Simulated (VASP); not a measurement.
# LiNbO3 (P1) in VASP: single point with LDA

Aim: the single point of LiNbO3 with LDA.

Program: VASP 6.6.1. These are calculated values, not measurements. Logs are shortened: lines on timing, memory, paths and dates and some standing lists are left out, and cuts for length are marked.

### 1 The cell of the first run

The typed cell holds 20 atoms: a = 5.124 Å, b = 5.124 Å, c = 9.835 Å, α = 71.78°, β = 68.61°, γ = 60.00°.

### 2 Single point, LDA

INCAR

```
SYSTEM = LiNbO3
PREC = Accurate
ENCUT = 520
EDIFF = 1E-7
ISMEAR = 0
SIGMA = 0.05
LREAL = Auto
LASPH = .TRUE.
NELM = 60
ALGO = Normal
ISIF = 2
LWAVE = .FALSE.
LCHARG = .FALSE.
NBANDS = 84
```

KPOINTS

```
regular mesh
0
G
  5 5 3
  0 0 0
```

POSCAR

```
LiNbO3
1.0
   -5.1240674056      0.0000000000      0.0000000000
   -2.5620337028     -4.4375725440      0.0000000000
   -3.5868471839     -1.4791908480      9.0368573106
Li Nb O
4 4 12
Direct
    0.2125000000      0.3750000000      0.8125000000
    0.8125000000      0.8750000000      0.3125000000
    0.0125000000      0.1250000000      0.5625000000
    0.6125000000      0.6250000000      0.0625000000
    0.4125000000      0.5000000000      0.4375000000
   -0.1875000000      0.0000000000      0.9375000000
    0.2125000000      0.2500000000      0.1875000000
    0.6125000000      0.7500000000      0.6875000000
    0.2370658425      0.6250000000      0.0625000000
    0.6370658425      0.1250000000      0.5625000000
   -0.0120658425      0.2495658425      0.0625000000
    0.3879341575      0.7495658425      0.5625000000
    0.6125000000      0.0004341575      0.0625000000
    0.0125000000      0.5004341575      0.5625000000
    0.1879341575      0.8750000000      0.3125000000
    0.5879341575      0.3750000000      0.8125000000
    0.4370658425      0.2504341575      0.3125000000
    0.8370658425      0.7504341575      0.8125000000
    0.8125000000      0.4995658425      0.3125000000
    0.2125000000      0.9995658425      0.8125000000
```

Potentials or basis: VASP PAW LDA potentials, release 64 (Li_sv, Nb_sv, O).

Command:

```console
> cat potpaw_LDA.64/Li_sv/POTCAR potpaw_LDA.64/Nb_sv/POTCAR potpaw_LDA.64/O/POTCAR > POTCAR
> mpirun -np 1 vasp_std > vasp.out
```

OUTCAR:

```text
SYSTEM = LiNbO3
   PREC = Accurate
   ENCUT = 520
   EDIFF = 1E-7
   ISMEAR = 0
   LREAL = Auto
   LASPH = .TRUE.
   NELM = 60
   ISIF = 2

 ion  position               nearest neighbor table
   1  0.212  0.375  0.812-  16 1.92  18 1.92  20 1.92
   2  0.812  0.875  0.312-  15 1.92  17 1.92  19 1.92
   3  0.013  0.125  0.562-  10 1.92  12 1.92  14 1.92
   4  0.612  0.625  0.062-   9 1.92  11 1.92  13 1.92   6 2.41
   5  0.413  0.500  0.438-  14 1.97  19 1.97  12 1.97  17 1.97  10 1.97  15 1.97
   6  0.812  0.000  0.938-  13 1.28  20 1.97  18 1.97  16 1.97   4 2.41   9 2.50
   7  0.212  0.250  0.188-  11 1.97  17 1.97  13 1.97  19 1.97  15 1.97   9 1.97
   8  0.612  0.750  0.688-  12 1.97  18 1.97  20 1.97  14 1.97  16 1.97  10 1.97
   9  0.237  0.625  0.062-   4 1.92   7 1.97   6 2.50
  10  0.637  0.125  0.562-   3 1.92   5 1.97   8 1.97
  11  0.988  0.250  0.062-   4 1.92   7 1.97
  12  0.388  0.750  0.562-   3 1.92   8 1.97   5 1.97
  13  0.612  0.000  0.062-   6 1.28   4 1.92   7 1.97
  14  0.013  0.500  0.562-   3 1.92   5 1.97   8 1.97
  15  0.188  0.875  0.312-   2 1.92   5 1.97   7 1.97
  16  0.588  0.375  0.812-   1 1.92   6 1.97   8 1.97
  17  0.437  0.250  0.312-   2 1.92   7 1.97   5 1.97
  18  0.837  0.750  0.812-   1 1.92   8 1.97   6 1.97
  19  0.812  0.500  0.312-   2 1.92   5 1.97   7 1.97
  20  0.212  1.000  0.812-   1 1.92   6 1.97   8 1.97

  Warning from LATTYP: Got some problem with cell dimensions!
  Tried to take original basis but could not verify dimensions!
  LATTYP: Found a triclinic cell.
 ALAT       =     5.1240674056
 B/A-ratio  =     2.7719404957
 C/A-ratio  =     2.2986200451
 COS(alpha) =     0.0025654139
 COS(beta)  =     0.6090610769
 COS(gamma) =     0.7575920202

  Lattice vectors:

 A1 = (   2.5620337028,   4.4375725440,   0.0000000000)
 A2 = (   3.5868471839,  10.3543359360,  -9.0368573106)
 A3 = (   1.5372202217,   7.3959542400,   9.0368573106)

Analysis of symmetry for initial positions (statically):
=====================================================================
 Subroutine PRICEL returns:
 Original cell was already a primitive cell.

 Routine SETGRP: Setting up the symmetry group for a
 triclinic supercell.

 Subroutine GETGRP returns: Found  1 space group operations
 (whereof  1 operations were pure point group operations)
 out of a pool of  2 trial point group operations.

The static configuration has the point symmetry C_1 .

Analysis of symmetry for dynamics (positions and initial velocities):
=====================================================================
 Subroutine PRICEL returns:
 Original cell was already a primitive cell.

 Routine SETGRP: Setting up the symmetry group for a
 triclinic supercell.

 Subroutine GETGRP returns: Found  1 space group operations
 (whereof  1 operations were pure point group operations)
 out of a pool of  2 trial point group operations.

The dynamic configuration has the point symmetry C_1 .

 Subroutine INISYM returns: Found  1 space group operations
 (whereof  1 operations are pure point group operations),
 and found     1 'primitive' translations

----------------------------------------------------------------------------------------

                                     Primitive cell

  volume of cell :     205.4839

  direct lattice vectors                    reciprocal lattice vectors
    -5.124067406  0.000000000  0.000000000    -0.195157464  0.112674214 -0.059017567
    -2.562033703 -4.437572544  0.000000000     0.000000000 -0.225348429 -0.036885979
    -3.586847184 -1.479190848  9.036857311     0.000000000  0.000000000  0.110657938

  length of vectors
     5.124067406  5.124067406  9.834544643     0.232948465  0.228347301  0.110657938

  position of ions in fractional coordinates (direct lattice)
     0.212500000  0.375000000  0.812500000
     0.812500000  0.875000000  0.312500000
     0.012500000  0.125000000  0.562500000
     0.612500000  0.625000000  0.062500000
     0.412500000  0.500000000  0.437500000
     0.812500000  0.000000000  0.937500000
[... 12 lines left out ...]
     0.812500000  0.499565842  0.312500000
     0.212500000  0.999565842  0.812500000

  ion indices of the primitive-cell ions
   primitive index   ion index
                 1           1
                 2           2
                 3           3
                 4           4
                 5           5
                 6           6
[... 12 lines left out ...]
                19          19
                20          20

----------------------------------------------------------------------------------------

 KPOINTS: regular mesh

Automatic generation of k-mesh.
 Grid dimensions read from file:
 generate k-points for:    5    5    3

 Generating k-lattice:

  Cartesian coordinates                     Fractional coordinates (reciprocal lattice)
    -0.039031493  0.022534843 -0.011803513     0.200000000 -0.000000000 -0.000000000
     0.000000000 -0.045069686 -0.007377196     0.000000000  0.200000000  0.000000000
     0.000000000  0.000000000  0.036885979     0.000000000  0.000000000  0.333333333

  Length of vectors
     0.046589693  0.045669460  0.036885979

  Shift w.r.t. Gamma in fractional coordinates (k-lattice)
     0.000000000  0.000000000  0.000000000

 Subroutine IBZKPT returns following result:
 ===========================================

 Found     38 irreducible k-points:

 Following reciprocal coordinates:
            Coordinates               Weight
  0.000000  0.000000  0.000000      1.000000
  0.200000 -0.000000  0.000000      2.000000
  0.400000 -0.000000  0.000000      2.000000
  0.000000  0.200000  0.000000      2.000000
  0.200000  0.200000  0.000000      2.000000
  0.400000  0.200000  0.000000      2.000000
[... 16 lines left out ...]
 -0.200000  0.200000  0.333333      2.000000
  0.000000  0.400000  0.333333      2.000000
 [... further k-points ...]
   k-points           NKPTS =     38   k-points in BZ     NKDIM =     38   number of bands    NBANDS=     84
   number of dos      NEDOS =    301   number of ions     NIONS =     20
   total plane-waves  NPLWV = 128000
   dimension x,y,z NGX =    40 NGY =   40 NGZ =   80
   dimension x,y,z NGXF=    80 NGYF=   80 NGZF=  160
   ions per type =               4   4  12
   NGX,Y,Z   is equivalent  to a cutoff of  12.98, 12.98, 13.52 a.u.
   NGXF,Y,Z  is equivalent  to a cutoff of  25.96, 25.96, 27.05 a.u.
 SYSTEM =  LiNbO3
   PREC   = accura    normal or accurate (medium, high low for compatibility)
   ISTART =      0    job   : 0-new  1-cont  2-samecut
   ICHARG =      2    charge: 1-file 2-atom 10-const
   ISPIN  =      1    spin polarized calculation?
   LNONCOLLINEAR =      F non collinear calculations
   LSORBIT =      F    spin-orbit coupling
   LASPH  =      T    aspherical Exc in radial PAW
   ENCUT  =  520.0 eV  38.22 Ry    6.18 a.u.   9.53  9.53 18.29*2*pi/ulx,y,z
   NELM   =     60;   NELMIN=  2; NELMDL= -5     # of ELM steps
   EDIFF  = 0.1E-06   stopping-criterion for ELM
   LREAL  =      T    real-space projection
   EDIFFG = 0.1E-05   stopping-criterion for IOM
   NSW    =      0    number of steps for IOM
   IBRION =     -1    ionic relax: 0-MD 1-quasi-New 2-CG
   NFREE  =      0    steps in history (QN), initial steepest desc. (CG)
   ISIF   =      2    stress and relaxation
   ISYM   =      2    0-nonsym 1-usesym 2-fastsym
   POTIM  = 0.5000    time-step for ionic-motion
   TEBEG  =    0.0;   TEEND  =   0.0 temperature during run
   PSTRESS=    0.0 pullay stress
   NELECT =     136.0000    total number of electrons
   NUPDOWN=      -1.0000    fix difference up-down
   EMIN   =  10.00;   EMAX   =-10.00  energy-range for DOS
   EFERMI =   0.00;   METHOD = LEGACY
   ISMEAR =     0;   SIGMA  =   0.05  broadening in eV -4-tet -1-fermi 0-gaus
   EFERMI_NEDOS =   21; number of points for ismear=-14 and -15
   IALGO  =     38    algorithm
   IMIX   =      4    mixing-type and parameters
     AMIX     =   0.40;   BMIX     =  1.00
     AMIX_MAG =   1.60;   BMIX_MAG =  1.00
  volume/ion in A,a.u.               =      10.27        69.33
  Fermi-wavevector in a.u.,A,eV,Ry     =   1.426687  2.696047 27.693767  2.035434
  Thomas-Fermi vector in A             =   2.546937
   LORBIT       =      0    0 simple, 1 ext, 2 COOP (PROOUT), +10 PAW based schemes
   GGA     = CA    functional components
   LHFCALC =     F    Hartree Fock is set to
   AEXX    =    0.0000 exact exchange contribution
   IVDW    =     0    specifies the selected vdW correction
   LEPSILON=     F    determine dielectric tensor
   LRPA    =     F    only Hartree local field effects (RPA)
 non-spin polarized calculation
 Gauss-broadening in eV      SIGMA  =   0.05
  energy-cutoff  :      520.00
  volume of cell :      205.48
 maximum number of plane-waves:      5561
 NGX is ok and might be reduce to    40
   NGX = 19   NGY = 19   NGZ = 37

 number of electron     135.9999988 magnetization

 Free energy of the ion-electron system (eV)
  ---------------------------------------------------
  ext. energy  EPLUGINS =         0.00000000
  ---------------------------------------------------
  free energy    TOTEN  =      -159.10569001 eV

  energy without entropy =     -159.10569001  energy(sigma->0) =     -159.10569001

 E-fermi :   4.8455     XC(G=0): -11.4784

 val. band max:        4.5428144972   @ k =   0.0000   0.0000   0.0000
 cond. band min:       6.4152536846   @ k =  -0.4000   0.0000   0.3333
 fundamental gap:      1.8724391874
 Fermi energy:         4.8454741050

 k-point     1 :       0.0000    0.0000    0.0000
  band No.  band energies     occupation
      1     -51.6510      2.00000
      2     -50.0749      2.00000
      3     -50.0494      2.00000
      4     -49.9843      2.00000
      5     -38.7636      2.00000
      6     -37.7934      2.00000
[... 72 lines left out ...]
     79       9.4450      0.00000
[... 1908 lines left out ...]
     79       9.3092      0.00000
     80      10.2128      0.00000

 [... further k-points ...]

 [bands above 80 left out]

------------------------ aborting loop because EDIFF is reached ----------------------------------------

  FORCE on cell =-STRESS in cart. coord.  units (eV):
  Direction    XX          YY          ZZ          XY          YZ          ZX
  --------------------------------------------------------------------------------------
  -------------------------------------------------------------------------------------
  Total       17.4683164      4.0280814     68.7708925     -5.3858568    -14.8315120     42.4367666
  in kB      136.2021326     31.4073354    536.2132211    -41.9940400   -115.6427162    330.8835246
  external PRESSURE =     234.6075631 kB  Pullay stress =       0.0000000 kB

 VOLUME and BASIS-vectors are now :
 -----------------------------------------------------------------------------
  energy-cutoff  :      520.00
  volume of cell :      205.48
      direct lattice vectors                 reciprocal lattice vectors
    -5.124067406  0.000000000  0.000000000    -0.195157464  0.112674214 -0.059017567
    -2.562033703 -4.437572544  0.000000000     0.000000000 -0.225348429 -0.036885979
    -3.586847184 -1.479190848  9.036857311     0.000000000  0.000000000  0.110657938

 POSITION                                       TOTAL-FORCE (eV/Angst)
 -----------------------------------------------------------------------------------
     -4.96394     -2.86593      7.34245         0.164468      0.167947      0.103246
     -7.52597     -4.34512      2.82402        -0.309922      0.062105      0.120971
     -2.40191     -1.38674      5.08323        -0.058313     -0.009637      0.080700
     -4.96394     -2.86593      0.56480         1.671087      1.662811      0.627408
     -4.96394     -2.86593      3.95363        -0.044846     -0.003612      0.444623
     -7.52597     -1.38674      8.47205       -31.234894      9.250379    -61.440886
[... 12 lines left out ...]
     -6.56410     -2.67911      2.82402        -0.039176      0.065672     -0.028546
     -6.56410     -5.63749      7.34245        -3.050203      0.416569     -1.947349
 -----------------------------------------------------------------------------------
    total drift:                                0.001917     -0.000773      0.002796

  FREE ENERGIE OF THE ION-ELECTRON SYSTEM (eV)
  ---------------------------------------------------
  free  energy   TOTEN  =      -159.1056900104 eV

  energy  without entropy=     -159.1056900104  energy(sigma->0) =     -159.10569001
```

Wall time 27 min (1 thread of Intel Xeon Platinum 8259CL at 2.50GHz (Skylake/Cascade Lake), shared host); peak memory 0.54 GiB.

Results:

```
Free energy            : -159.1057 eV
Largest force          : 69.543 eV/Å
Band gap on the k mesh : 1.87 eV (least direct gap 2.01 eV)
```

Forces in eV/Å, atoms in the order of the input:
```
Li    0.164   0.168   0.103
Li   -0.310   0.062   0.121
Li   -0.058  -0.010   0.081
Li    1.671   1.663   0.627
Nb   -0.045  -0.004   0.445
Nb  -31.235   9.250 -61.441
Nb    4.456  -5.900   1.201
Nb    1.353  -1.177   0.605
O     0.988   1.147   1.075
O    -0.088   0.027  -0.069
O    -0.380  -0.143   0.262
O    -0.021   0.172  -0.123
O    27.558  -7.292  57.454
O    -0.219   0.060  -0.214
O    -0.295   0.309  -0.098
O    -0.003   0.670   0.646
O    -0.131   0.462  -0.238
O    -0.318   0.051   1.538
O    -0.039   0.066  -0.029
O    -3.050   0.417  -1.947
```

Caveat: the cutoff is under 1.25 times the usual one of these potentials, so pressure, stress and relaxed cells hold a basis-set (Pulay) error; atoms lie so close that the PAW spheres overlap strongly, which falsifies energies and pressures; an odd mesh through Γ misses points on the zone boundary, where band edges can lie; forces of over 1 eV/Å act on the atoms, so gaps and moduli don't describe the material at rest.
